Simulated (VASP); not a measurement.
A run of VASP 6.6.1 is set up as follows.

Contents of INCAR:

```
  ALGO = Normal
  DIPOL = 0.5 0.5 0.500
  EDIFF = 1E-6
  ENCUT = 520
  GGA = PE
  GGA_COMPAT = False
  IDIPOL = 3
  ISIF = 2
  ISMEAR = 0
  IVDW = 12
  LASPH = True
  LCHARG = True
  LDIPOL = True
  LELF = True
  LREAL = False
  LVACPOTAV = True
  LVHAR = True
  LWAVE = False
  NBANDS = 19
  NELM = 120
  NELMDL = -8
  PREC = Accurate
  SIGMA = 0.02
```

KPOINTS

```
k-points
0
Gamma
  9 9 1
```

Contents of POSCAR:

```
ZrO2
1.0
    3.3970000000      0.0000000000      0.0000000000
   -1.6985000000      2.9418882967      0.0000000000
    0.0000000000      0.0000000000     32.0000000000
Zr O
1 2
Direct
    0.0000000000      0.0000000000      0.5000000000
    0.3333333333      0.6666666667      0.5286718750
    0.6666666667      0.3333333333      0.4713281250
```

Potentials or basis: VASP PAW PBE potentials, release 64 (Zr_sv, O).

The run is started by

```console
$ cat potpaw_PBE.64/Zr_sv/POTCAR potpaw_PBE.64/O/POTCAR > POTCAR
$ mpirun -np 1 vasp_std > vasp.out
```

Predict the largest force.

0.110 eV/Å.

Predict the dispersion energy per atom.

-0.111 eV.

Forces on the atoms (eV/Å):
```
Zr   0.000  0.000  0.000
O    0.000  0.000 -0.110
O    0.000  0.000  0.110
```

Cost: the PBE+D3(BJ) single point behind this (3 atoms in its input) needed 2.3 min on one MPI rank of Intel Xeon (Emerald Rapids). The host was shared with other jobs, which can slow a run.
